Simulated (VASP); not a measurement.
# ZnSe (F-43m) in VASP: notebook

ZnSe is run at these levels: PBEsol; tasks: elastic constants, vibrations by perturbation theory.

Everything below comes from runs of VASP 6.6.1. Logs are shortened: lines on timing, memory, paths and dates and some standing lists are left out, and cuts for length are marked.

### Step 1. The cell of the first run

The structure is cubic, space group F-43m (No. 216). The conventional cell has a = 5.341 Å, b = 5.341 Å, c = 5.341 Å, α = 90.00°, β = 90.00°, γ = 90.00°. Within 3.1 Å of Zn (site symmetry -43m) lie 4 Se at 2.31 Å. Se (site symmetry -43m) has 4 Zn at 2.31 Å within 3.1 Å.

### Step 2. Elastic constants, PBEsol

Contents of INCAR:

```
SYSTEM = ZnSe
PREC     = Accurate       ! precision mode
ENCUT    = 600            ! plane-wave cutoff, eV
EDIFF    = 1E-8           ! SCF threshold, eV
ISMEAR   = 0              ! smearing method
SIGMA    = 0.01           ! smearing width, eV
LREAL    = .False.        ! projectors in reciprocal space
LASPH    = .True.         ! aspherical terms in the spheres
NELM     = 100            ! most SCF steps
ALGO     = Normal         ! electronic algorithm
ISIF     = 3              ! what is computed and relaxed
LWAVE    = .False.        ! write WAVECAR
LCHARG   = .True.         ! write CHGCAR
GGA      = PS             ! functional
IBRION   = 6              ! ionic algorithm
NFREE    = 2            
POTIM    = 0.015          ! step
NSW      = 1              ! ionic steps
```

Contents of KPOINTS:

```
Automatic mesh
0
Gamma
  10 10 10
  0 0 0
```

Contents of POSCAR:

```
ZnSe
1.0
    0.0000000000      2.6704388882      2.6704388882
    2.6704388882      0.0000000000      2.6704388882
    2.6704388882      2.6704388882      0.0000000000
Zn Se
1 1
Direct
    0.0000000000      0.0000000000      0.0000000000
    0.7500000000      0.7500000000      0.7500000000
```

Potentials or basis: VASP PAW PBE potentials, release 64 (Zn, Se).

The run is started by

```
cat potpaw_PBE.64/Zn/POTCAR potpaw_PBE.64/Se/POTCAR > POTCAR
mpirun -np 1 vasp_std > vasp.out
```

OUTCAR:

```text
SYSTEM = ZnSe
   PREC = Accurate
   ENCUT = 600
   EDIFF = 1E-8
   ISMEAR = 0
   LREAL = .False.
   LASPH = .True.
   NELM = 100
   ISIF = 3
   GGA = PS
   IBRION = 6
   NFREE = 2
   POTIM = 0.015
   NSW = 1

 ion  position               nearest neighbor table
   1  0.000  0.000  0.000-   2 2.31   2 2.31   2 2.31   2 2.31
   2  0.750  0.750  0.750-   1 2.31   1 2.31   1 2.31   1 2.31

  LATTYP: Found a face centered cubic cell.
 ALAT       =     5.3408777764

  Lattice vectors:

 A1 = (   0.0000000000,   2.6704388882,   2.6704388882)
 A2 = (   2.6704388882,   0.0000000000,   2.6704388882)
 A3 = (   2.6704388882,   2.6704388882,   0.0000000000)

Analysis of symmetry for initial positions (statically):
=====================================================================
 Subroutine PRICEL returns:
 Original cell was already a primitive cell.

 Routine SETGRP: Setting up the symmetry group for a
 face centered cubic supercell.

 Subroutine GETGRP returns: Found 24 space group operations
 (whereof 24 operations were pure point group operations)
 out of a pool of 48 trial point group operations.

The static configuration has the point symmetry T_d .

Analysis of symmetry for dynamics (positions and initial velocities):
=====================================================================
 Subroutine PRICEL returns:
 Original cell was already a primitive cell.

 Routine SETGRP: Setting up the symmetry group for a
 face centered cubic supercell.

 Subroutine GETGRP returns: Found 24 space group operations
 (whereof 24 operations were pure point group operations)
 out of a pool of 48 trial point group operations.

The dynamic configuration has the point symmetry T_d .

 Subroutine INISYM returns: Found 24 space group operations
 (whereof 24 operations are pure point group operations),
 and found     1 'primitive' translations

----------------------------------------------------------------------------------------

                                     Primitive cell

  volume of cell :      38.0871

  direct lattice vectors                    reciprocal lattice vectors
     0.000000000  2.670438888  2.670438888    -0.187235140  0.187235140  0.187235140
     2.670438888  0.000000000  2.670438888     0.187235140 -0.187235140  0.187235140
     2.670438888  2.670438888  0.000000000     0.187235140  0.187235140 -0.187235140

  length of vectors
     3.776570893  3.776570893  3.776570893     0.324300776  0.324300776  0.324300776

  position of ions in fractional coordinates (direct lattice)
     0.000000000  0.000000000  0.000000000
     0.750000000  0.750000000  0.750000000

  ion indices of the primitive-cell ions
   primitive index   ion index
                 1           1
                 2           2

----------------------------------------------------------------------------------------

 KPOINTS: Automatic mesh

Automatic generation of k-mesh.
 Grid dimensions read from file:
 generate k-points for:   10   10   10

 Generating k-lattice:

  Cartesian coordinates                     Fractional coordinates (reciprocal lattice)
    -0.018723514  0.018723514  0.018723514     0.100000000  0.000000000  0.000000000
     0.018723514 -0.018723514  0.018723514     0.000000000  0.100000000  0.000000000
[... 108 lines left out ...]

------------------------ aborting loop because EDIFF is reached ----------------------------------------

  FORCE on cell =-STRESS in cart. coord.  units (eV):
  Direction    XX          YY          ZZ          XY          YZ          ZX
  --------------------------------------------------------------------------------------
  -------------------------------------------------------------------------------------
  Total        3.6747027      3.6747027      3.6747027      0.0000000      0.0000000      0.0000000
  in kB      154.5805558    154.5805558    154.5805558      0.0000000      0.0000000      0.0000000
  external PRESSURE =     154.5805558 kB  Pullay stress =       0.0000000 kB
[... 89 lines left out ...]
  FREE ENERGIE OF THE ION-ELECTRON SYSTEM (eV)
  ---------------------------------------------------
  free  energy   TOTEN  =        -6.4327196636 eV

  energy  without entropy=       -6.4327196636  energy(sigma->0) =       -6.43271966

[... ionic steps 4 to 14 ...]

--------------------------------------- Ionic step       15  -------------------------------------------

 number of electron      18.0000000 magnetization

------------------------ aborting loop because EDIFF is reached ----------------------------------------
[... 67 lines left out ...]
--------------------------------------- Ionic step       17  -------------------------------------------

 number of electron      18.0000003 magnetization

 Free energy of the ion-electron system (eV)
  ---------------------------------------------------
  ext. energy  EPLUGINS =         0.00000000
  ---------------------------------------------------
  free energy    TOTEN  =        -6.49069994 eV

  energy without entropy =       -6.49069994  energy(sigma->0) =       -6.49069994

 E-fermi :   3.3009     XC(G=0): -10.3603

 val. band max:        3.2074964835   @ k =   0.0000   0.0000   0.0000
 cond. band min:       5.1179714060   @ k =   0.0000   0.0000   0.0000
 fundamental gap:      1.9104749225
 Fermi energy:         3.3008569779

 k-point     1 :       0.0000    0.0000    0.0000
  band No.  band energies     occupation
      1     -11.4222      2.00000
      2      -4.2138      2.00000
      3      -4.2009      2.00000
      4      -4.1877      2.00000
      5      -3.6471      2.00000
      6      -3.6469      2.00000
      7       3.1737      2.00000
      8       3.1916      2.00000
      9       3.2075      2.00000
     10       5.1180      0.00000
     11       8.7926      0.00000
     12       8.8042      0.00000
     13       8.8174      0.00000
[... 354 lines left out ...]
  band No.  band energies     occupation
      1     -10.2440      2.00000
      2      -4.2987      2.00000
      3      -3.9331      2.00000
      4      -3.9261      2.00000
      5      -3.6261      2.00000
      6      -3.5891      2.00000
      7      -1.4133      2.00000
      8       0.5061      2.00000
      9       0.8123      2.00000
     10       6.3026      0.00000
     11       7.3430      0.00000
     12      12.0230      0.00000
     13      12.9347      0.00000

 [... further k-points ...]
[... 5 lines left out ...]
  --------------------------------------------------------------------------------------
  -------------------------------------------------------------------------------------
  Total        3.6758304      3.6797095      3.6797095      0.0000000     -0.1938754      0.0000000
  in kB      154.6279954    154.7911727    154.7911727      0.0000000     -8.1555876      0.0000000
  external PRESSURE =     154.7367803 kB  Pullay stress =       0.0000000 kB
[... 17 lines left out ...]
  FREE ENERGIE OF THE ION-ELECTRON SYSTEM (eV)
  ---------------------------------------------------
  free  energy   TOTEN  =        -6.4906999438 eV

  energy  without entropy=       -6.4906999438  energy(sigma->0) =       -6.49069994

 INTERNAL STRAIN TENSORS FROM STRAINED CELLS
 ============================================

 INTERNAL STRAIN TENSOR FOR ION    1 for displacements in x,y,z  (eV/Angst):
          X           Y           Z          XY          YZ          ZX
  --------------------------------------------------------------------------------
  x    -0.00000     0.00000    -0.00000     0.00000   -12.92301     0.00000
  y    -0.00000     0.00000    -0.00000     0.00000     0.00000   -12.92299
  z    -0.00000     0.00000     0.00000   -12.92272     0.00000    -0.00000

 INTERNAL STRAIN TENSORS FROM DISPLACED ATOMS
 ============================================

 INTERNAL STRAIN TENSOR FOR ION    1 for displacements in x,y,z  (eV/Angst):
          X           Y           Z          XY          YZ          ZX
  --------------------------------------------------------------------------------
  x     0.00000     0.00000     0.00000     0.00000   -12.93406     0.00000
  y     0.00000     0.00000     0.00000     0.00000     0.00000   -12.93406
  z     0.00000     0.00000     0.00000   -12.93406     0.00000     0.00000

 INTERNAL STRAIN TENSOR FOR ION    2 for displacements in x,y,z  (eV/Angst):
          X           Y           Z          XY          YZ          ZX
  --------------------------------------------------------------------------------
  x     0.00000     0.00000     0.00000     0.00000    12.92819     0.00000
  y     0.00000     0.00000     0.00000     0.00000     0.00000    12.92819
  z     0.00000     0.00000     0.00000    12.92819     0.00000     0.00000

 Eigenvectors and eigenvalues of the dynamical matrix
 ----------------------------------------------------

   1 f  =    8.173784 THz    51.357401 2PiTHz  272.648096 cm-1    33.804040 meV
             X         Y         Z           dx          dy          dz
      0.000000  0.000000  0.000000     0.000000    0.739851    0.000000
      4.005658  4.005658  4.005658    -0.000000   -0.672771    0.000000
[... 21 lines left out ...]
   6 f/i=    0.003083 THz     0.019370 2PiTHz    0.102830 cm-1     0.012749 meV
             X         Y         Z           dx          dy          dz
      0.000000  0.000000  0.000000    -0.363439    0.566156    0.000000
      4.005658  4.005658  4.005658    -0.399676    0.622606    0.000000

--------------------------------------------------------------------------------------------------------

 ELASTIC MODULI CONTR FROM IONIC RELAXATION (kBar)
 Direction    XX          YY          ZZ          XY          YZ          ZX
 --------------------------------------------------------------------------------
 XX          -0.0000      0.0000      0.0000      0.0000     -0.0000      0.0000
 YY           0.0000     -0.0000      0.0000      0.0000      0.0000     -0.0000
 ZZ           0.0000      0.0000     -0.0000     -0.0000      0.0000      0.0000
 XY           0.0000      0.0000     -0.0000   -719.4321      0.0000      0.0000
 YZ          -0.0000      0.0000      0.0000      0.0000   -719.4321      0.0000
 ZX           0.0000     -0.0000      0.0000      0.0000      0.0000   -719.4321
 --------------------------------------------------------------------------------

 TOTAL ELASTIC MODULI (kBar)
 Direction    XX          YY          ZZ          XY          YZ          ZX
 --------------------------------------------------------------------------------
 XX        1314.5650   1052.2212   1052.2212      0.0000     -0.0000     -0.0000
 YY        1052.2212   1314.5650   1052.2212      0.0000     -0.0000     -0.0000
 ZZ        1052.2212   1052.2212   1314.5650     -0.0000      0.0000     -0.0000
 XY           0.0000      0.0000     -0.0000    360.0300      0.0000      0.0000
 YZ          -0.0000     -0.0000      0.0000      0.0000    360.0300      0.0000
 ZX          -0.0000     -0.0000     -0.0000      0.0000      0.0000    360.0300
 --------------------------------------------------------------------------------
```

It took 22 min on 1 thread of Intel Xeon Platinum 8488C (Sapphire Rapids), shared host; peak memory 0.43 GiB.

Results:

| Quantity | Value |
| --- | --- |
| Elastic constants C11, C12, C44 | 147, 121, 36 GPa |
| Voigt bulk modulus | 129 GPa |
| Highest phonon frequency at Γ, LO-TO splitting left out | 273 cm⁻¹ |

Phonon frequencies in cm⁻¹ (negative: imaginary):
| q point | frequencies |
| --- | --- |
| (0.000, 0.000, 0.000) | 0 0 0 273 273 273 |

Elastic tensor in Voigt notation (GPa, in the Cartesian axes of the cell as first typed):
```
147 121 121   0   0   0
121 147 121   0   0   0
121 121 147   0   0   0
  0   0   0  36   0   0
  0   0   0   0  36   0
  0   0   0   0   0  36
```

Clamped-ion elastic tensor (GPa):
```
147 121 121   0   0   0
121 147 121   0   0   0
121 121 147   0   0   0
  0   0   0 108   0   0
  0   0   0   0 108   0
  0   0   0   0   0 108
```

Pressure term: the cell is under a pressure of 15.5 GPa, the mean of the first three numbers on OUTCAR's first "in kB" line. With IBRION = 6, VASP's tables follow a convention in which the nine constants of the upper-left block (C11, C12, …, C33) lack the cell's pressure, while stability, moduli and sound speeds follow from the slopes of stress against strain, which include it. So 15.5 GPa was added to those nine, and the others, such as C44, are unchanged. That makes C11 147 GPa in place of 131, and the Voigt bulk modulus 129 GPa in place of 114. The table in the OUTCAR excerpt is as VASP printed it.

Caveat: the cell is under stress, which shifts elastic constants; the PAW data sets were made with another functional, which shifts forces and pressure a little.

### Step 3. Vibrations by perturbation theory, PBEsol

This run uses another cell than the first one, of 21.17 Å³/atom.

Contents of INCAR:

```
  ALGO = Normal
  EDIFF = 1E-8
  ENCUT = 520
  GGA = PS
  IBRION = 8
  ISIF = 2
  ISMEAR = 0
  LASPH = T
  LCHARG = T
  LEPSILON = T
  LREAL = F
  LWAVE = F
  NELM = 60
  NSW = 1
  PREC = Accurate
  SIGMA = 0.01
```

Contents of KPOINTS:

```
k-points
0
Gamma
  8 8 8
```

Contents of POSCAR:

```
ZnSe
1.0
    0.0000000000      2.7662893478      2.7662893478
    2.7662893478      0.0000000000      2.7662893478
    2.7662893478      2.7662893478      0.0000000000
Zn Se
1 1
Direct
    0.0000000000      0.0000000000      0.0000000000
    0.7500000000      0.7500000000      0.7500000000
```

Potentials or basis: VASP PAW PBE potentials, release 64 (Zn, Se).

The run is started by

```
cat potpaw_PBE.64/Zn/POTCAR potpaw_PBE.64/Se/POTCAR > POTCAR
mpirun -np 1 vasp_std > vasp.out
```

OUTCAR:

```text
EDIFF = 1E-8
   ENCUT = 520
   GGA = PS
   IBRION = 8
   ISIF = 2
   ISMEAR = 0
   LASPH = T
   LEPSILON = T
   LREAL = F
   NELM = 60
   NSW = 1
   PREC = Accurate

 ion  position               nearest neighbor table
   1  0.000  0.000  0.000-   2 2.40   2 2.40   2 2.40   2 2.40
   2  0.750  0.750  0.750-   1 2.40   1 2.40   1 2.40   1 2.40

  LATTYP: Found a face centered cubic cell.
 ALAT       =     5.5325786956

[... 711 lines left out ...]
      0.000000  0.000000  0.000000     0.739664    0.000000    0.000000
      4.149434  4.149434  4.149434    -0.672976    0.000000    0.000000
[... 21 lines left out ...]
   6 f/i=    0.000686 THz     0.004308 2PiTHz    0.022872 cm-1     0.002836 meV
             X         Y         Z           dx          dy          dz
      0.000000  0.000000  0.000000    -0.672440   -0.017624   -0.020273
      4.149434  4.149434  4.149434    -0.739074   -0.019370   -0.022282

--------------------------------------------------------------------------------------------------------

 MACROSCOPIC STATIC DIELECTRIC TENSOR IONIC CONTRIBUTION
 ------------------------------------------------------
           2.372784    -0.000000     0.000000
          -0.000000     2.372784    -0.000000
           0.000000    -0.000000     2.372784
 ------------------------------------------------------

 ELASTIC MODULI CONTR FROM IONIC RELAXATION (kBar)
 Direction    XX          YY          ZZ          XY          YZ          ZX
 --------------------------------------------------------------------------------
 XX          -0.0000      0.0000      0.0000     -0.0000      0.0000     -0.0000
 YY           0.0000     -0.0000     -0.0000     -0.0000     -0.0000      0.0000
 ZZ           0.0000     -0.0000     -0.0000      0.0000     -0.0000     -0.0000
 XY          -0.0000     -0.0000      0.0000   -325.8871      0.0000      0.0000
 YZ           0.0000     -0.0000     -0.0000      0.0000   -325.8871      0.0000
 ZX          -0.0000      0.0000     -0.0000      0.0000      0.0000   -325.8871
 --------------------------------------------------------------------------------

 PIEZOELECTRIC TENSOR IONIC CONTR  for field in x, y, z        (C/m^2)
          XX          YY          ZZ          XY          YZ          ZX
  --------------------------------------------------------------------------------
  x     0.00000    -0.00000    -0.00000    -0.00000    -0.82744     0.00000
  y    -0.00000     0.00000    -0.00000     0.00000    -0.00000    -0.82744
  z    -0.00000    -0.00000     0.00000    -0.82744    -0.00000     0.00000
```

Wall time 8.6 min (1 thread of Intel Xeon Platinum 8259CL at 2.50GHz (Skylake/Cascade Lake), shared host); peak memory 0.29 GiB.

Results:

```
Electronic dielectric tensor (diagonal)                 : 7.74
Born charges (mean of the diagonal)                     : Zn +1.97; Se -1.97 e
Highest phonon frequency at Γ, LO-TO splitting left out : 230 cm⁻¹
```

Phonon frequencies in cm⁻¹ (negative: imaginary):
| q point | frequencies |
| --- | --- |
| (0.000, 0.000, 0.000) | 0 0 0 230 230 230 |

Electronic dielectric tensor:
```
7.74 0.00 0.00
0.00 7.74 0.00
0.00 0.00 7.74
```

Born effective charge tensors (e):
atom 1, Zn
```
1.97 0.00 0.00
0.00 1.97 0.00
0.00 0.00 1.97
```
atom 2, Se
```
-1.97  0.00  0.00
 0.00 -1.97  0.00
 0.00  0.00 -1.97
```

Caveat: the cell stands under pressure or tension, which shifts response properties; the PAW data sets were made with another functional, which shifts forces and pressure a little.
